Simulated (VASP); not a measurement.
Zn3Cr, 4 atoms in the cell. Symmetry: Pm-3m, No. 221, cubic system. The conventional cell has a = 3.778 Å, b = 3.778 Å, c = 3.778 Å, α = 90.00°, β = 90.00°, γ = 90.00°. Within 3.5 Å of Zn (site symmetry 4/mmm) lie 8 Zn at 2.67 Å and 4 Cr at 2.67 Å. Cr (site symmetry m-3m) has 12 Zn at 2.67 Å within 3.5 Å. 

| Item | Value |
| --- | --- |
| Program | VASP 6.6.1 |
| Task | single point |
| Functional | LDA |
| Potentials or basis | VASP PAW LDA potentials, release 64 (Zn, Cr_pv) |
| Cutoff | 500 eV |
| k mesh | 6 × 6 × 6 |
| Occupations | methfessel-paxton, width 0.1 eV |
| Spin | collinear spin, ferromagnetic start |
| Starting moments | [0.0, 0.0, 0.0, 2.1] μB |
| Dipole correction | no |
| Further INCAR settings | ALGO = Normal; EDIFF = 1e-06; NBANDS = 36 |

Potentials or basis: VASP PAW LDA potentials, release 64 (Zn, Cr_pv).

Command:

```bash
$ cat potpaw_LDA.64/Zn/POTCAR potpaw_LDA.64/Cr_pv/POTCAR > POTCAR
$ mpirun -np 1 vasp_std > vasp.out
```

Hardware: 1 thread of Intel Xeon 8481C, with other jobs on the host.

How long does it take, and how much memory?

Run time: 100 s on 1 thread of Intel Xeon 8481C, on a shared host, peak memory 0.18 GiB. Counts: scf iterations 17, k points 20.
